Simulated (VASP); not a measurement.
Input of a VASP 6.6.1 run:

The input INCAR:

```
SYSTEM = TiB2
PREC     = Accurate       ! precision mode
ENCUT    = 500            ! plane-wave cutoff, eV
EDIFF    = 1E-6           ! SCF threshold, eV
ISMEAR   = -1             ! smearing method
SIGMA    = 0.15           ! smearing width, eV
LREAL    = .FALSE.        ! projectors in reciprocal space
LASPH    = .TRUE.         ! aspherical terms in the spheres
NELM     = 120            ! most SCF steps
ALGO     = Normal         ! electronic algorithm
ISIF     = 2              ! what is computed and relaxed
LWAVE    = .FALSE.        ! write WAVECAR
LCHARG   = .FALSE.        ! write CHGCAR
GGA      = PS             ! functional
NBANDS   = 16             ! bands
GGA_COMPAT= .FALSE.
```

The input KPOINTS:

```
Automatic mesh
0
G
  11 11 9
  0 0 0
```

The input POSCAR:

```
TiB2
1.0
    3.0292000000      0.0000000000      0.0000000000
   -1.5146000000      2.6233641531      0.0000000000
    0.0000000000      0.0000000000      3.2284000000
Ti B
1 2
Direct
    0.0000000000      0.0000000000      0.0000000000
    0.3333330000      0.6666670000      0.5000000000
    0.6666670000      0.3333330000      0.5000000000
```

Potentials or basis: VASP PAW PBE potentials, release 64 (Ti_sv, B).

The run is started by

```bash
$ cat potpaw_PBE.64/Ti_sv/POTCAR potpaw_PBE.64/B/POTCAR > POTCAR
$ mpirun -np 1 vasp_std > vasp.out
```

(1) Predict the band gap on the k mesh.

(2) Predict the pressure.

Results:

(1) zero (bands 9 and 10 overlap by 0.45 eV).

(2) -4.6 GPa.

Caveat: the cell stands under tension; the PAW data sets were made with another functional, which shifts forces and pressure a little.

Time and hardware: the PBEsol single point behind this (3 atoms in its input) took 20 s on one MPI rank of Intel Xeon (Emerald Rapids). The host was shared, so the time is rough.
